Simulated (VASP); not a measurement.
# ZnS (F-43m) in VASP: a series of runs

The runs below take ZnS through vibrations by perturbation theory, with PBE.

Everything below comes from runs of VASP 6.6.1. Logs are shortened: lines on timing, memory, paths and dates and some standing lists are left out, and cuts for length are marked.

### Step 1. The cell of the first run

It takes space group F-43m (No. 216, cubic). Conventional cell: a = 4.968 Å, b = 4.968 Å, c = 4.968 Å, α = 90.00°, β = 90.00°, γ = 90.00°. Within 2.8 Å of Zn (site symmetry -43m) lie 4 S at 2.15 Å. S (site symmetry -43m) has 4 Zn at 2.15 Å within 2.8 Å.

### Step 2. Vibrations by perturbation theory, PBE

INCAR

```
ALGO = Normal
EDIFF = 1E-8
ENCUT = 520
GGA = PE
IBRION = 8
ISIF = 2
ISMEAR = 0
LASPH = True
LCHARG = False
LEPSILON = True
LREAL = False
LWAVE = False
NELM = 80
NSW = 1
PREC = Accurate
SIGMA = 0.01
```

KPOINTS

```
k-points
0
Gamma
  10 10 10
```

POSCAR

```
ZnS
1.0
    0.0000000000      2.4839667134      2.4839667134
    2.4839667134      0.0000000000      2.4839667134
    2.4839667134      2.4839667134      0.0000000000
Zn S
1 1
Direct
    0.0000000000      0.0000000000      0.0000000000
    0.7500000000      0.7500000000      0.7500000000
```

Potentials or basis: VASP PAW PBE potentials, release 64 (Zn, S).

On the command line:

```
> cat potpaw_PBE.64/Zn/POTCAR potpaw_PBE.64/S/POTCAR > POTCAR
> mpirun -np 1 vasp_std > vasp.out
```

OUTCAR:

```text
EDIFF = 1E-8
   ENCUT = 520
   GGA = PE
   IBRION = 8
   ISIF = 2
   ISMEAR = 0
   LASPH = True
   LEPSILON = True
   LREAL = False
   NELM = 80
   NSW = 1
   PREC = Accurate

 ion  position               nearest neighbor table
   1  0.000  0.000  0.000-   2 2.15   2 2.15   2 2.15   2 2.15
   2  0.750  0.750  0.750-   1 2.15   1 2.15   1 2.15   1 2.15

  LATTYP: Found a face centered cubic cell.
 ALAT       =     4.9679334268

  Lattice vectors:

 A1 = (   0.0000000000,   2.4839667134,   2.4839667134)
 A2 = (   2.4839667134,   0.0000000000,   2.4839667134)
 A3 = (   2.4839667134,   2.4839667134,   0.0000000000)

Analysis of symmetry for initial positions (statically):
=====================================================================
 Subroutine PRICEL returns:
 Original cell was already a primitive cell.

 Routine SETGRP: Setting up the symmetry group for a
 face centered cubic supercell.

 Subroutine GETGRP returns: Found 24 space group operations
 (whereof 24 operations were pure point group operations)
 out of a pool of 48 trial point group operations.

The static configuration has the point symmetry T_d .

Analysis of symmetry for dynamics (positions and initial velocities):
=====================================================================
 Subroutine PRICEL returns:
 Original cell was already a primitive cell.

 Routine SETGRP: Setting up the symmetry group for a
 face centered cubic supercell.

 Subroutine GETGRP returns: Found 24 space group operations
 (whereof 24 operations were pure point group operations)
 out of a pool of 48 trial point group operations.

The dynamic configuration has the point symmetry T_d .

 Subroutine INISYM returns: Found 24 space group operations
 (whereof 24 operations are pure point group operations),
 and found     1 'primitive' translations

----------------------------------------------------------------------------------------

                                     Primitive cell

  volume of cell :      30.6526

  direct lattice vectors                    reciprocal lattice vectors
     0.000000000  2.483966713  2.483966713    -0.201290942  0.201290942  0.201290942
     2.483966713  0.000000000  2.483966713     0.201290942 -0.201290942  0.201290942
     2.483966713  2.483966713  0.000000000     0.201290942  0.201290942 -0.201290942

  length of vectors
     3.512859415  3.512859415  3.512859415     0.348646139  0.348646139  0.348646139

  position of ions in fractional coordinates (direct lattice)
     0.000000000  0.000000000  0.000000000
     0.750000000  0.750000000  0.750000000

  ion indices of the primitive-cell ions
   primitive index   ion index
                 1           1
                 2           2

----------------------------------------------------------------------------------------

 KPOINTS: k-points

Automatic generation of k-mesh.
 Grid dimensions read from file:
 generate k-points for:   10   10   10

 Generating k-lattice:

  Cartesian coordinates                     Fractional coordinates (reciprocal lattice)
    -0.020129094  0.020129094  0.020129094     0.100000000  0.000000000  0.000000000
     0.020129094 -0.020129094  0.020129094     0.000000000  0.100000000  0.000000000
     0.020129094  0.020129094 -0.020129094     0.000000000  0.000000000  0.100000000

  Length of vectors
     0.034864614  0.034864614  0.034864614

  Shift w.r.t. Gamma in fractional coordinates (k-lattice)
     0.000000000  0.000000000  0.000000000

 Subroutine IBZKPT returns following result:
 ===========================================

 Found     47 irreducible k-points:

 Following reciprocal coordinates:
            Coordinates               Weight
  0.000000  0.000000  0.000000      1.000000
  0.100000  0.000000  0.000000      8.000000
  0.200000  0.000000  0.000000      8.000000
[... 486 lines left out ...]
  energy-cutoff  :      520.00
  volume of cell :       30.65
      direct lattice vectors                 reciprocal lattice vectors
     0.000000000  2.483966713  2.483966713    -0.201290942  0.201290942  0.201290942
     2.483966713  0.000000000  2.483966713     0.201290942 -0.201290942  0.201290942
     2.483966713  2.483966713  0.000000000     0.201290942  0.201290942 -0.201290942

 POSITION                                       TOTAL-FORCE (eV/Angst)
 -----------------------------------------------------------------------------------
      0.00000      0.00000      0.00000         0.000000      0.000000      0.000000
      3.72595      3.72595      3.72595        -0.000000     -0.000000     -0.000000
 -----------------------------------------------------------------------------------
    total drift:                               -0.000003     -0.000003     -0.000002

  FREE ENERGIE OF THE ION-ELECTRON SYSTEM (eV)
  ---------------------------------------------------
  free  energy   TOTEN  =        -6.0121218086 eV

  energy  without entropy=       -6.0121218086  energy(sigma->0) =       -6.01212181

 HEAD OF MICROSCOPIC STATIC DIELECTRIC TENSOR (INDEPENDENT PARTICLE, excluding Hartree and local field effects)
 ------------------------------------------------------
           6.529882     0.000000     0.000000
           0.000000     6.529882     0.000000
          -0.000000     0.000000     6.529882
 ------------------------------------------------------

 Free energy of the ion-electron system (eV)
  ---------------------------------------------------
  ---------------------------------------------------
  free energy    TOTEN  =        -0.46084842 eV

  energy without entropy =       -0.46084842

------------------------ aborting loop because EDIFF is reached ----------------------------------------

--------------------------------------- Ionic step        2  -------------------------------------------

------------------------ aborting loop because EDIFF is reached ----------------------------------------

--------------------------------------- Ionic step        3  -------------------------------------------

------------------------ aborting loop because EDIFF is reached ----------------------------------------

 PIEZOELECTRIC TENSOR FIELD DIRECTION 3  (e Angst)
 -----------------------------------------------------------------------------
    -0.00060  1.07289  0.00000           ( -0.00000 -0.01897  0.00000)
     1.07289 -0.00060  0.00000           ( -0.01897 -0.00000  0.00000)
     0.00000  0.00000 -0.00005           (  0.00000  0.00000 -0.00000)

 PIEZOELECTRIC TENSOR FIELD DIRECTION 3  (C/m^2)
 -----------------------------------------------------------------------------
    -0.00031  0.56079  0.00000
     0.56079 -0.00031  0.00000
     0.00000  0.00000 -0.00002

--------------------------------------- Ionic step        4  -------------------------------------------

------------------------ aborting loop because EDIFF is reached ----------------------------------------

[... ionic steps 5 to 6 ...]

--------------------------------------- Ionic step        7  -------------------------------------------

 Free energy of the ion-electron system (eV)
  ---------------------------------------------------
  ---------------------------------------------------
  free energy    TOTEN  =        -0.10538967 eV

  energy without entropy =       -0.10538967

------------------------ aborting loop because EDIFF is reached ----------------------------------------

 INTERNAL STRAIN TENSOR  FOR ION    2  DIRECTION 1   (eV/Angst):
 -----------------------------------------------------------------------------
    -0.02353  0.00000  0.00000
     0.00000  0.02444 17.99408
     0.00000 17.99408  0.02444

 MACROSCOPIC STATIC DIELECTRIC TENSOR (including local field effects in DFT)
 ------------------------------------------------------
           6.092024     0.000000     0.000000
          -0.000000     6.092024    -0.000000
           0.000000     0.000000     6.092024
 ------------------------------------------------------

 PIEZOELECTRIC TENSOR (including local field effects)  for field in x, y, z        (e  Angst)
          XX          YY          ZZ          XY          YZ          ZX
  --------------------------------------------------------------------------------
  x     0.00000    -0.00000    -0.00000     0.00000     1.08768     0.00000
  y     0.00000     0.00000     0.00000     0.00000     0.00000     1.08768
  z    -0.00000    -0.00000     0.00000     1.08768     0.00000     0.00000

 PIEZOELECTRIC TENSOR (including local field effects)  for field in x, y, z        (C/m^2)
          XX          YY          ZZ          XY          YZ          ZX
  --------------------------------------------------------------------------------
  x     0.00000    -0.00000    -0.00000     0.00000     0.56852     0.00000
  y     0.00000     0.00000     0.00000     0.00000     0.00000     0.56852
  z    -0.00000    -0.00000     0.00000     0.56852     0.00000     0.00000

 BORN EFFECTIVE CHARGES (including local field effects) (in |e|, cummulative output)
 ---------------------------------------------------------------------------------
 ion    1
    1     1.65125     0.00000     0.00000
    2     0.00000     1.65125     0.00000
    3     0.00000     0.00000     1.65125
 ion    2
    1    -1.65125     0.00000     0.00000
    2     0.00000    -1.65125     0.00000
    3     0.00000     0.00000    -1.65125

 INTERNAL STRAIN TENSOR FOR ION    2 for displacements in x,y,z  (eV/Angst):
          X           Y           Z          XY          YZ          ZX
  --------------------------------------------------------------------------------
  x    -0.00000     0.00000     0.00000     0.00000    17.99408     0.00000
  y     0.00000    -0.00000     0.00000     0.00000     0.00000    17.99408
  z     0.00000     0.00000    -0.00000    17.99408     0.00000     0.00000

 SECOND DERIVATIVES (NOT SYMMETRIZED)
 ------------------------------------
               1X          1Y          1Z          2X          2Y          2Z
  1X   -13.022763    0.000000    0.000000   13.022763    0.000000    0.000000
  1Y     0.000000  -13.022763    0.000000    0.000000   13.022763    0.000000
  1Z     0.000000    0.000000  -13.022763    0.000000    0.000000   13.022763
  2X    13.051485    0.000000    0.000000  -13.051485    0.000000    0.000000
  2Y     0.000000   13.051485    0.000000    0.000000  -13.051485    0.000000
  2Z     0.000000    0.000000   13.051485    0.000000    0.000000  -13.051485

 Eigenvectors and eigenvalues of the dynamical matrix
 ----------------------------------------------------

   1 f  =   12.171656 THz    76.476772 2PiTHz  406.002752 cm-1    50.337903 meV
             X         Y         Z           dx          dy          dz
      0.000000  0.000000  0.000000     0.000000    0.573188    0.000000
      3.725950  3.725950  3.725950     0.000000   -0.819424    0.000000
[... 21 lines left out ...]
   6 f/i=    0.006297 THz     0.039567 2PiTHz    0.210056 cm-1     0.026044 meV
             X         Y         Z           dx          dy          dz
      0.000000  0.000000  0.000000     0.000000    0.000000    0.819424
      3.725950  3.725950  3.725950     0.000000    0.000000    0.573188

--------------------------------------------------------------------------------------------------------

 MACROSCOPIC STATIC DIELECTRIC TENSOR IONIC CONTRIBUTION
 ------------------------------------------------------
           1.234645    -0.000000     0.000000
          -0.000000     1.234645    -0.000000
           0.000000    -0.000000     1.234645
 ------------------------------------------------------

 ELASTIC MODULI CONTR FROM IONIC RELAXATION (kBar)
 Direction    XX          YY          ZZ          XY          YZ          ZX
 --------------------------------------------------------------------------------
 XX          -0.0000      0.0000      0.0000     -0.0000      0.0000      0.0000
 YY           0.0000     -0.0000      0.0000     -0.0000     -0.0000      0.0000
 ZZ           0.0000      0.0000     -0.0000      0.0000     -0.0000      0.0000
 XY          -0.0000     -0.0000      0.0000  -1296.8747     -0.0000      0.0000
 YZ           0.0000     -0.0000     -0.0000     -0.0000  -1296.8747      0.0000
 ZX           0.0000      0.0000      0.0000      0.0000      0.0000  -1296.8747
 --------------------------------------------------------------------------------

 PIEZOELECTRIC TENSOR IONIC CONTR  for field in x, y, z        (C/m^2)
          XX          YY          ZZ          XY          YZ          ZX
  --------------------------------------------------------------------------------
  x     0.00000    -0.00000    -0.00000    -0.00000    -1.19067     0.00000
  y     0.00000     0.00000     0.00000     0.00000     0.00000    -1.19067
  z    -0.00000    -0.00000     0.00000    -1.19067    -0.00000     0.00000
```

It took 11 min on 1 thread of Intel Xeon Platinum 8259CL at 2.50GHz (Skylake/Cascade Lake), shared host; peak memory 0.31 GiB.

What came out:

```yaml
Electronic_dielectric_tensor_diagonal: 6.09
Born_charges_mean_of_the_diagonal: Zn +1.65; S -1.65 e
Highest_phonon_frequency_at_Γ_LO-TO_splitting_left_out: 406 cm⁻¹
```

Phonon frequencies in cm⁻¹ (negative: imaginary):
| q point | frequencies |
| --- | --- |
| (0.000, 0.000, 0.000) | 0 0 0 406 406 406 |

Electronic dielectric tensor:
```
6.09 0.00 0.00
0.00 6.09 0.00
0.00 0.00 6.09
```

Born effective charge tensors (e):
atom 1, Zn
```
1.65 0.00 0.00
0.00 1.65 0.00
0.00 0.00 1.65
```
atom 2, S
```
-1.65  0.00  0.00
 0.00 -1.65  0.00
 0.00  0.00 -1.65
```

Caveat: the cell stands under pressure or tension, which shifts response properties.

[end of part 1 of 2]
